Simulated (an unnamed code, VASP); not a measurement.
**MoS2: VASP beside the unnamed code**

POSCAR

```
MoS2
1.0
    3.1838719043      0.0000000000      0.0000000000
   -1.5919359521      2.7573139516      0.0000000000
    0.0000000000      0.0000000000     30.5725179208
Mo S
1 2
Direct
    0.3333333333      0.6666666667      0.2943820337
    0.6666666667      0.3333333333      0.3451609394
    0.6666666667      0.3333333333      0.2436031280
```

INCAR.step1

```
SYSTEM = MoS2
PREC = Accurate ; ENCUT = 520
EDIFF = 1E-5 ; ISMEAR = 0
SIGMA = 0.01 ; LREAL = .False.
LASPH = .True. ; NELM = 100
ALGO = Normal ; ISIF = 2
LWAVE = .True. ; LCHARG = .False.
LDIPOL = .True. ; IDIPOL = 3
DIPOL = 0.5 0.5 0.294 ; GGA = PE
NBANDS = 20
```

Contents of INCAR.step2:

```
SYSTEM = MoS2
PREC = Accurate ; ENCUT = 520
EDIFF = 1E-7 ; ISMEAR = 0
SIGMA = 0.01 ; LREAL = .False.
LASPH = .True. ; NELM = 100
ALGO = Normal ; ISIF = 2
LWAVE = .False. ; LCHARG = .False.
LDIPOL = .True. ; IDIPOL = 3
DIPOL = 0.5 0.5 0.294 ; METAGGA = R2SCAN
LHFCALC = .True. ; AEXX = 0.25
LMIXTAU = .True. ; PRECFOCK = Normal
ISTART = 1 ; NBANDS = 20
```

The input KPOINTS:

```
Automatic mesh
0
Gamma
  6 6 1
  0 0 0
```

Input for the unnamed code:

```yaml
crystal:
  lattice:
    - [3.1838719043, 0.0, 0.0]
    - [-1.5919359521, 2.7573139516, 0.0]
    - [0.0, 0.0, 30.5725179208]
  atoms:
    - { symbol: Mo, position: [0.3333333333, 0.6666666667, 0.2943820337] }
    - { symbol: S, position: [0.6666666667, 0.3333333333, 0.3451609394] }
    - { symbol: S, position: [0.6666666667, 0.3333333333, 0.243603128] }
  periodic: [true, true, false]
kpoints:
  mp_grid: { grid: [6, 6, 1] }
  band_path:
    path: [[0.0, 0.0, 0.0], [0.5, 0.0, 0.0], [0.3333333333, 0.3333333333, 0.0]]
    npoints: 1
hamiltonian:
  xc: r2scan0
scf:
  occupations: { method: fixed }
  n_extra_bands: 4
output:
  forces: true
  stress: true
  eigenvalues: true
```

Alike in both runs: task single point; functional r2SCAN0; k mesh 6 × 6 × 1; no spin polarisation.

```csv
,VASP,unnamed code
version,VASP 6.6.1,unnamed code
potentials or method,"VASP PAW PBE potentials, release 64 (Mo_sv, S)","plane waves, PAW"
plane-wave cutoff (eV),520,500
occupations,"gaussian, width 0.01 eV",fixed
valence electrons in the cell,26,26
```

```tsv
	VASP	unnamed code	unnamed code less VASP
gap on the k mesh at the Fermi level (eV)	2.88	2.84	-0.037
rms of the force components (eV/Å)	0.202	0.198	-0.0045
```

VASP's potentials were made for PBE, not for r2SCAN0. Atom by atom the forces differ by 0.004 eV/Å (rms over components). The unnamed code's warnings: stress exchange threshold loose, stress scf threshold loose.

Run times:

|  | VASP | unnamed code |
| --- | --- | --- |
| wall time | not given | 69 s |
| run on | 1 core | 2 threads |
| processor | Intel Xeon 8259CL | AMD EPYC 7R13 (Zen 3) |
| GPUs | none | 1 NVIDIA H100 GPU |
| launch command | `mpirun -np 1 vasp_std > vasp.out` | not recorded |

Each time is that of a single run on a host shared with other jobs, which can slow it. A run may also have computed things that aren't shown. The unnamed code was a development build.
